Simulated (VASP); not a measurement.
Write the native input for VASP 6.6.1 that does the following.

* Task: single point
* Functional: r2SCAN50
* Potentials or basis: VASP PAW PBE potentials, release 64 (Ru_sv, Al)
* Cutoff: 460 eV
* k mesh: 5 × 5 × 5
* Occupations: fermi-dirac, width 0.05 eV
* Spin: no spin polarisation
* Dipole correction: no
* Grid for exact exchange (PRECFOCK): Normal
* Further INCAR settings: ALGO = Normal; EDIFF = 1e-06; NBANDS = 16
* Share of exact exchange: 0.5

Crystal: AlRu.

```
Ru Al
1.0
     2.99160    0.00000    0.00000
     0.00000    2.99160    0.00000
     0.00000    0.00000    2.99160
Ru Al
1 1
Direct
  0.50000 0.50000 0.50000
  0.00000 0.00000 0.00000
```

One way to write it, as run:

POSCAR

```
AlRu
1.0
    2.9916000000      0.0000000000      0.0000000000
    0.0000000000      2.9916000000      0.0000000000
    0.0000000000      0.0000000000      2.9916000000
Ru Al
1 1
Direct
    0.5000000000      0.5000000000      0.5000000000
    0.0000000000      0.0000000000      0.0000000000
```

INCAR.step1

```
SYSTEM = AlRu
ALGO = Normal
EDIFF = 1E-5
ENCUT = 460
GGA = PE
GGA_COMPAT = .False.
ISIF = 2
ISMEAR = -1
LASPH = .True.
LREAL = .False.
LWAVE = .True.
NBANDS = 16
NELM = 120
PREC = Accurate
SIGMA = 0.05
```

INCAR.step2

```
SYSTEM = AlRu
AEXX = 0.5
ALGO = Normal
EDIFF = 1E-6
ENCUT = 460
GGA_COMPAT = .False.
ISIF = 2
ISMEAR = -1
ISTART = 1
LASPH = .True.
LCHARG = .True.
LELF = .True.
LHFCALC = .True.
LMIXTAU = .True.
LREAL = .False.
LVHAR = .True.
LWAVE = .False.
METAGGA = R2SCAN
NBANDS = 16
NELM = 120
PREC = Accurate
PRECFOCK = Normal
SIGMA = 0.05
```

KPOINTS

```
k-points
0
Gamma
  5 5 5
  0 0 0
```

Potentials or basis: VASP PAW PBE potentials, release 64 (Ru_sv, Al).

The run is started by

```console
$ cat potpaw_PBE.64/Ru_sv/POTCAR potpaw_PBE.64/Al/POTCAR > POTCAR
$ cp INCAR.step1 INCAR
$ mpirun -np 1 vasp_std > vasp.out
$ cp INCAR.step2 INCAR
$ mpirun -np 1 vasp_std > vasp.out
```

It gave:

The pressure is -13.1 GPa and the band gap on the k mesh is zero (an odd number of electrons rules out a gap without spin polarisation).

Caveat: the k points lie up to 0.42 Å⁻¹ apart, too coarse for converged energies and pressures of a metal; the PAW data sets were made with another functional, which shifts forces and pressure a little.

Run time: 11 min on 1 thread of AMD EPYC 7R13 Processor (Zen 3), on a shared host, peak memory 0.12 GiB.
